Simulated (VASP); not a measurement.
Input of a VASP 6.6.1 run:

The input POSCAR:

```
N
1.0
    3.4838415837      0.0000000000      0.0000000000
   -1.7419207918      3.0170953142      0.0000000000
    0.0000000000      0.0000000000      6.1256000000
N
2
Direct
    0.3333333333      0.6666666667      0.2500000000
    0.6666666667      0.3333333333      0.7500000000
```

INCAR.step1

```
SYSTEM = N
ALGO = Normal
EDIFF = 1E-4
ENCUT = 520
GGA = PE
ISMEAR = 0
ISPIN = 2
LASPH = .True.
LCHARG = .False.
LREAL = .False.
LWAVE = .True.
MAGMOM = 3.2 3.2
NBANDS = 16
NELM = 150
PREC = Accurate
SIGMA = 0.05
```

INCAR.step2

```
SYSTEM = N
ALGO = Normal
EDIFF = 1E-6
ENCUT = 520
ISIF = 2
ISMEAR = 0
ISPIN = 2
ISTART = 1
LASPH = .True.
LCHARG = .False.
LMIXTAU = .True.
LORBIT = 11
LREAL = .False.
LWAVE = .False.
MAGMOM = 3.2 3.2
METAGGA = R2SCAN
NBANDS = 16
NELM = 150
PREC = Accurate
SIGMA = 0.05
```

KPOINTS

```
k-points
0
Gamma
  6 6 4
  0 0 0
```

Potentials or basis: VASP PAW PBE potentials, release 64 (N).

Command:

```sh
$ cat potpaw_PBE.64/N/POTCAR > POTCAR
$ cp INCAR.step1 INCAR
$ mpirun -np 1 vasp_std > vasp.out
$ cp INCAR.step2 INCAR
$ mpirun -np 1 vasp_std > vasp.out
```

(1) What does it give for the site moments?

(2) Estimate the net moment.

(3) Predict the band gap on the k mesh.

## Answers

(1) N +1.99 μB.

(2) 6.00 μB per cell.

(3) 3.73 eV.

Caveat: the cell differs from its parent crystal (strain -0.040 along x and y, +0.040 along z); the nearest neighbours stand farther apart than a usual bond.

Cost: the r2SCAN single point behind this (2 atoms in its input) needed 94 s on one MPI rank of Intel Xeon Platinum 8488C (Sapphire Rapids). The host was shared, so the time is rough.
